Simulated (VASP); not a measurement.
# Pb in VASP: single point with revPBE+D3(BJ)

Aim: the single point of Pb with revPBE+D3(BJ).

Program: VASP 6.6.1. These are calculated values, not measurements. Logs are shortened: lines on timing, memory, paths and dates and some standing lists are left out, and cuts for length are marked.

### 1 The cell of the first run

The cell holds a slab with vacuum, 3 atoms: a = 3.610 Å, b = 3.610 Å, c = 25.480 Å, α = 90.00°, β = 90.00°, γ = 120.00°.

### 2 Single point, revPBE+D3(BJ)

INCAR

```
SYSTEM = Pb
ALGO = Normal ; DIPOL = 0.5 0.5 0.379
EDIFF = 1E-6 ; ENCUT = 400
GGA = RE ; GGA_COMPAT = .FALSE.
IDIPOL = 3 ; ISIF = 2
ISMEAR = 1 ; IVDW = 12
LASPH = .TRUE. ; LCHARG = .FALSE.
LDIPOL = .TRUE. ; LREAL = .FALSE.
LWAVE = .FALSE. ; NBANDS = 28
NELM = 120 ; NELMDL = -8
PREC = Accurate ; SIGMA = 0.1
```

KPOINTS

```
k-points
0
G
  12 12 1
  0 0 0
```

POSCAR

```
Pb
1.0
    3.6095194872      0.0000000000      0.0000000000
   -1.8047597436      3.1259355713      0.0000000000
    0.0000000000      0.0000000000     25.4795303165
Pb
3
Direct
    0.0000000000      0.0000000000      0.2747303389
    0.6666666667      0.3333333333      0.3774187588
    0.3333333333      0.6666666667      0.4845907069
```

Potentials or basis: VASP PAW PBE potentials, release 64 (Pb_d).

Run with:

```console
$ cat potpaw_PBE.64/Pb_d/POTCAR > POTCAR
$ mpirun -np 1 vasp_std > vasp.out
```

OUTCAR:

```text
SYSTEM = Pb
   EDIFF = 1E-6
   ENCUT = 400
   GGA = RE
   ISIF = 2
   ISMEAR = 1
   IVDW = 12
   LASPH = .TRUE.
   LREAL = .FALSE.
   NELM = 120
   NELMDL = -8
   PREC = Accurate
 IVDW          = 12

 ion  position               nearest neighbor table
   1  0.000  0.000  0.275-   2 3.34   2 3.34   2 3.34
   2  0.667  0.333  0.377-   1 3.34   1 3.34   1 3.34   3 3.44   3 3.44   3 3.44
   3  0.333  0.667  0.485-   2 3.44   2 3.44   2 3.44

  LATTYP: Found a hexagonal cell.
 ALAT       =     3.6095194872
 C/A-ratio  =     7.0589812319

  Lattice vectors:

 A1 = (   3.6095194872,   0.0000000000,   0.0000000000)
 A2 = (  -1.8047597436,   3.1259355713,   0.0000000000)
 A3 = (   0.0000000000,   0.0000000000,  25.4795303165)

Analysis of symmetry for initial positions (statically):
=====================================================================
 Subroutine PRICEL returns:
 Original cell was already a primitive cell.

 Routine SETGRP: Setting up the symmetry group for a
 hexagonal supercell.

 Subroutine GETGRP returns: Found  6 space group operations
 (whereof  6 operations were pure point group operations)
 out of a pool of 24 trial point group operations.

The static configuration has the point symmetry C_3v.

Analysis of symmetry for dynamics (positions and initial velocities):
=====================================================================
 Subroutine PRICEL returns:
 Original cell was already a primitive cell.

 Routine SETGRP: Setting up the symmetry group for a
 hexagonal supercell.

 Subroutine GETGRP returns: Found  6 space group operations
 (whereof  6 operations were pure point group operations)
 out of a pool of 24 trial point group operations.

The dynamic configuration has the point symmetry C_3v.

 Subroutine INISYM returns: Found  6 space group operations
 (whereof  6 operations are pure point group operations),
 and found     1 'primitive' translations

----------------------------------------------------------------------------------------

                                     Primitive cell

  volume of cell :     287.4887

  direct lattice vectors                    reciprocal lattice vectors
     3.609519487  0.000000000  0.000000000     0.277045187  0.159952113  0.000000000
    -1.804759744  3.125935571  0.000000000     0.000000000  0.319904226  0.000000000
     0.000000000  0.000000000 25.479530316     0.000000000  0.000000000  0.039247191

  length of vectors
     3.609519487  3.609519487 25.479530316     0.319904226  0.319904226  0.039247191

  position of ions in fractional coordinates (direct lattice)
     0.000000000  0.000000000  0.274730339
     0.666666667  0.333333333  0.377418759
     0.333333333  0.666666667  0.484590707

  ion indices of the primitive-cell ions
   primitive index   ion index
                 1           1
                 2           2
                 3           3

----------------------------------------------------------------------------------------

 KPOINTS: k-points

Automatic generation of k-mesh.
 Grid dimensions read from file:
 generate k-points for:   12   12    1

 Generating k-lattice:

  Cartesian coordinates                     Fractional coordinates (reciprocal lattice)
     0.023087099  0.013329343  0.000000000     0.083333333  0.000000000  0.000000000
     0.000000000  0.026658686  0.000000000     0.000000000  0.083333333  0.000000000
     0.000000000  0.000000000  0.039247191     0.000000000  0.000000000  1.000000000

  Length of vectors
     0.026658686  0.026658686  0.039247191

  Shift w.r.t. Gamma in fractional coordinates (k-lattice)
     0.000000000  0.000000000  0.000000000

 Subroutine IBZKPT returns following result:
 ===========================================

 Found     19 irreducible k-points:

 Following reciprocal coordinates:
            Coordinates               Weight
  0.000000  0.000000  0.000000      1.000000
  0.083333 -0.000000  0.000000      6.000000
  0.166667  0.000000  0.000000      6.000000
  0.250000 -0.000000  0.000000      6.000000
  0.333333  0.000000  0.000000      6.000000
  0.416667 -0.000000  0.000000      6.000000
[... 11 lines left out ...]
  0.333333  0.250000  0.000000     12.000000
  0.333333  0.333333  0.000000      2.000000
   k-points           NKPTS =     19   k-points in BZ     NKDIM =     19   number of bands    NBANDS=     28
   number of dos      NEDOS =    301   number of ions     NIONS =      3
   total plane-waves  NPLWV =  96768
   dimension x,y,z NGX =    24 NGY =   24 NGZ =  168
   dimension x,y,z NGXF=    48 NGYF=   48 NGZF=  336
   ions per type =               3
   NGX,Y,Z   is equivalent  to a cutoff of  11.05, 11.05, 10.96 a.u.
   NGXF,Y,Z  is equivalent  to a cutoff of  22.11, 22.11, 21.92 a.u.
 SYSTEM =  Pb
   PREC   = accura    normal or accurate (medium, high low for compatibility)
   ISTART =      0    job   : 0-new  1-cont  2-samecut
   ICHARG =      2    charge: 1-file 2-atom 10-const
   ISPIN  =      1    spin polarized calculation?
   LNONCOLLINEAR =      F non collinear calculations
   LSORBIT =      F    spin-orbit coupling
   LASPH  =      T    aspherical Exc in radial PAW
   ENCUT  =  400.0 eV  29.40 Ry    5.42 a.u.   5.89  5.89 41.55*2*pi/ulx,y,z
   NELM   =    120;   NELMIN=  2; NELMDL= -8     # of ELM steps
   EDIFF  = 0.1E-05   stopping-criterion for ELM
   LREAL  =      F    real-space projection
   EDIFFG = 0.1E-04   stopping-criterion for IOM
   NSW    =      0    number of steps for IOM
   IBRION =     -1    ionic relax: 0-MD 1-quasi-New 2-CG
   NFREE  =      0    steps in history (QN), initial steepest desc. (CG)
   ISIF   =      2    stress and relaxation
   ISYM   =      2    0-nonsym 1-usesym 2-fastsym
   POTIM  = 0.5000    time-step for ionic-motion
   TEBEG  =    0.0;   TEEND  =   0.0 temperature during run
   PSTRESS=    0.0 pullay stress
   NELECT =      42.0000    total number of electrons
   NUPDOWN=      -1.0000    fix difference up-down
   EMIN   =  10.00;   EMAX   =-10.00  energy-range for DOS
   EFERMI =   0.00;   METHOD = LEGACY
   ISMEAR =     1;   SIGMA  =   0.10  broadening in eV -4-tet -1-fermi 0-gaus
   EFERMI_NEDOS =   21; number of points for ismear=-14 and -15
   IALGO  =     38    algorithm
   IMIX   =      4    mixing-type and parameters
     AMIX     =   0.40;   BMIX     =  1.00
     AMIX_MAG =   1.60;   BMIX_MAG =  1.00
  volume/ion in A,a.u.               =      95.83       646.69
  Fermi-wavevector in a.u.,A,eV,Ry     =   0.862219  1.629358 10.114868  0.743422
  Thomas-Fermi vector in A             =   1.979989
   LORBIT       =      0    0 simple, 1 ext, 2 COOP (PROOUT), +10 PAW based schemes
   GGA     = RE    functional components
   LHFCALC =     F    Hartree Fock is set to
   AEXX    =    0.0000 exact exchange contribution
   IVDW    =    12    specifies the selected vdW correction
   LEPSILON=     F    determine dielectric tensor
   LRPA    =     F    only Hartree local field effects (RPA)
 non-spin polarized calculation
 Methfessel and Paxton  Order N= 1 SIGMA  =   0.10
  energy-cutoff  :      400.00
  volume of cell :      287.49
 maximum number of plane-waves:      5258
 NGX is ok and might be reduce to    24

 dipolmoment           0.000000      0.000000      0.021574 electrons x Angstroem

 number of electron      41.9999980 magnetization

 dipolmoment           0.000000      0.000000     -0.003418 electrons x Angstroem

 Free energy of the ion-electron system (eV)
  ---------------------------------------------------
  ext. energy  EPLUGINS =         0.00000000
  ---------------------------------------------------
  free energy    TOTEN  =        -9.35337288 eV

  energy without entropy =       -9.35066171  energy(sigma->0) =       -9.35246915

 E-fermi :  -0.0538     XC(G=0):  -3.8296

 val. band max:       -0.0646656646   @ k =   0.3333   0.2500   0.0000
 cond. band min:      -0.0359533992   @ k =   0.0000   0.0000   0.0000
 fundamental gap:      0.0287122654
 Fermi energy:        -0.0537531368

 k-point     1 :       0.0000    0.0000    0.0000
  band No.  band energies     occupation
      1     -17.1583      2.00000
      2     -17.1398      2.00000
      3     -17.1137      2.00000
      4     -17.1137      2.00000
      5     -17.0799      2.00000
      6     -17.0799      2.00000
[... 20 lines left out ...]
     27       5.3684      0.00000
     28       5.7797      0.00000

 k-point     2 :       0.0833   -0.0000    0.0000
  band No.  band energies     occupation
      1     -17.1526      2.00000
      2     -17.1417      2.00000
      3     -17.1090      2.00000
      4     -17.1072      2.00000
      5     -17.0846      2.00000
      6     -17.0720      2.00000
[... 20 lines left out ...]
     27       4.7306      0.00000
     28       5.4835      0.00000

 k-point     3 :       0.1667    0.0000    0.0000
  band No.  band energies     occupation
      1     -17.1575      2.00000
      2     -17.1385      2.00000
      3     -17.1000      2.00000
      4     -17.0972      2.00000
      5     -17.0906      2.00000
      6     -17.0687      2.00000
[... 20 lines left out ...]
     27       4.3117      0.00000
     28       4.5260      0.00000

 k-point     4 :       0.2500   -0.0000    0.0000
  band No.  band energies     occupation
      1     -17.1774      2.00000
      2     -17.1445      2.00000
      3     -17.1034      2.00000
      4     -17.0968      2.00000
      5     -17.0966      2.00000
      6     -17.0626      2.00000
[... 423 lines left out ...]
     27       4.2831      0.00000
     28       5.5493      0.00000

 k-point    18 :       0.3333    0.2500    0.0000
  band No.  band energies     occupation
      1     -17.1707      2.00000
      2     -17.1509      2.00000
      3     -17.1250      2.00000
      4     -17.0902      2.00000
      5     -17.0781      2.00000
      6     -17.0564      2.00000
[... 20 lines left out ...]
     27       3.7128      0.00000
     28       5.9045      0.00000

 k-point    19 :       0.3333    0.3333    0.0000
  band No.  band energies     occupation
      1     -17.1612      2.00000
      2     -17.1494      2.00000
      3     -17.1431      2.00000
      4     -17.0775      2.00000
      5     -17.0549      2.00000
      6     -17.0533      2.00000
[... 20 lines left out ...]
     27       3.0751      0.00000
     28       6.4493      0.00000

------------------------ aborting loop because EDIFF is reached ----------------------------------------

 vacuum level on the upper side and lower side of the slab       (xc-potential included)        -0.297        -0.245

 Edisp (eV)   -1.53096

 E8    (eV) :    -1.1646

  FORCE on cell =-STRESS in cart. coord.  units (eV):
  Direction    XX          YY          ZZ          XY          YZ          ZX
  --------------------------------------------------------------------------------------
  -------------------------------------------------------------------------------------
  Total      -0.55506    -0.55506    -0.71020     0.00000     0.00000     0.00000
  in kB      -3.09336    -3.09336    -3.95793     0.00000     0.00000     0.00000
  external pressure =       -3.38 kB  Pullay stress =        0.00 kB

 VOLUME and BASIS-vectors are now :
 -----------------------------------------------------------------------------
  energy-cutoff  :      400.00
  volume of cell :      287.49
      direct lattice vectors                 reciprocal lattice vectors
     3.609519487  0.000000000  0.000000000     0.277045187  0.159952113  0.000000000
    -1.804759744  3.125935571  0.000000000     0.000000000  0.319904226  0.000000000
     0.000000000  0.000000000 25.479530316     0.000000000  0.000000000  0.039247191

 POSITION                                       TOTAL-FORCE (eV/Angst)
 -----------------------------------------------------------------------------------
      0.00000      0.00000      7.00000         0.000000     -0.000000      0.059597
      1.80476      1.04198      9.61645        -0.000000      0.000000      0.118841
     -0.00000      2.08396     12.34714         0.000000     -0.000000     -0.178439
 -----------------------------------------------------------------------------------
    total drift:                               -0.000000     -0.000000      0.001221

  FREE ENERGIE OF THE ION-ELECTRON SYSTEM (eV)
  ---------------------------------------------------
  free  energy   TOTEN  =       -10.8843356573 eV

  energy  without entropy=      -10.8816244920  energy(sigma->0) =      -10.88343194

 vacuum level on the upper side and lower side of the slab         3.191         3.243
```

It took 4.5 min on 1 thread of Intel Xeon 8481C, shared host; peak memory 0.31 GiB.

Results:

| Quantity | Value |
| --- | --- |
| Free energy | -10.8843 eV |
| Largest force | 0.178 eV/Å |
| Band gap on the k mesh | zero (bands 21 and 22 overlap by 3.54 eV) |
| Dispersion energy per atom | -0.510 eV |

Forces in eV/Å, atoms in the order of the input:
```
Pb   0.000  0.000  0.060
Pb   0.000  0.000  0.119
Pb   0.000  0.000 -0.178
```

Caveat: the PAW data sets were made with another functional, which shifts forces and pressure a little; spin-orbit coupling is left out, which moves the levels of the heavy elements.

The gap in the log of VASP goes by the Fermi energy; the results here count the filled bands.